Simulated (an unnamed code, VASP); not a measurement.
# Two plane-wave programs on GaN

Contents of INCAR:

```
SYSTEM = GaN
PREC = Accurate ; ENCUT = 1330
EDIFF = 1E-6 ; ISMEAR = 0
SIGMA = 0.03 ; LREAL = .False.
LASPH = .True. ; NELM = 120
ALGO = Normal ; ISIF = 2
LWAVE = .False. ; LCHARG = .True.
LELF = .True. ; LVHAR = .True.
NBANDS = 16 ; GGA_COMPAT = .False.
```

File KPOINTS:

```
regular mesh
0
Gamma
  12 12 12
  0 0 0
```

The input POSCAR:

```
GaN
1.0
    0.0000000000      2.0814829907      2.0814829907
    2.0814829907      0.0000000000      2.0814829907
    2.0814829907      2.0814829907      0.0000000000
Ga N
1 1
Direct
    0.0000000000      0.0000000000      0.0000000000
    0.5000000000      0.5000000000      0.5000000000
```

Input for the unnamed code:

```yaml
crystal:
  lattice:
    - [0.0, 2.0814829907, 2.0814829907]
    - [2.0814829907, 0.0, 2.0814829907]
    - [2.0814829907, 2.0814829907, 0.0]
  atoms:
    - { symbol: Ga, position: [0.0, 0.0, 0.0] }
    - { symbol: "N", position: [0.5, 0.5, 0.5] }
scf:
  occupations: { method: gaussian, width: 0.03 }
output:
  forces: true
  stress: true
  eigenvalues: true
hamiltonian:
  xc: lda
basis:
  ecutwfc: 520
kpoints:
  mp_grid: { grid: [12, 12, 12] }
```

Alike in both runs: task single point; functional LDA; k mesh 12 × 12 × 12; occupations gaussian, width 0.03 eV; no spin polarisation.

|  | VASP | unnamed code |
| --- | --- | --- |
| version | VASP 6.6.1 | unnamed code |
| potentials or method | VASP PAW LDA potentials, release 64 (Ga_d, N_h) | scalar-relativistic, plane waves, PAW |
| plane-wave cutoff (eV) | 1330 | 520 |
| valence electrons in the cell | 18 | 18 |

|  | VASP | unnamed code | unnamed code less VASP |
| --- | --- | --- | --- |
| gap on the k mesh at the Fermi level (eV) | 0.70 | 0.68 | -0.021 |
| least direct gap on the mesh (eV) | 3.43 | 3.40 | -0.030 |
| pressure (GPa) | 4.7 | 3.3 | -1.41 |

LDA's correlation is that of Perdew and Zunger in VASP and of Perdew and Wang (1992) in the unnamed code.

Run times:

|  | unnamed code | VASP |
| --- | --- | --- |
| wall time | 2.2 s | not given |
| run on | 1 thread | 1 core |
| processor | Intel Xeon Platinum 8259CL (Skylake/Cascade Lake) | AMD EPYC 7R43 (Zen 3) |
| launch command | `dft run input.yaml --threads 1 --pin off --max-ram 4096MiB --backend cpu --events-out ev --progress --plain --runs-dir out` | `mpirun -np 1 vasp_std > vasp.out` |

Each run was timed once on a shared host, so it is rough. A run may also have computed things that aren't shown. The unnamed code was a development build. These times show the scale of the cost.
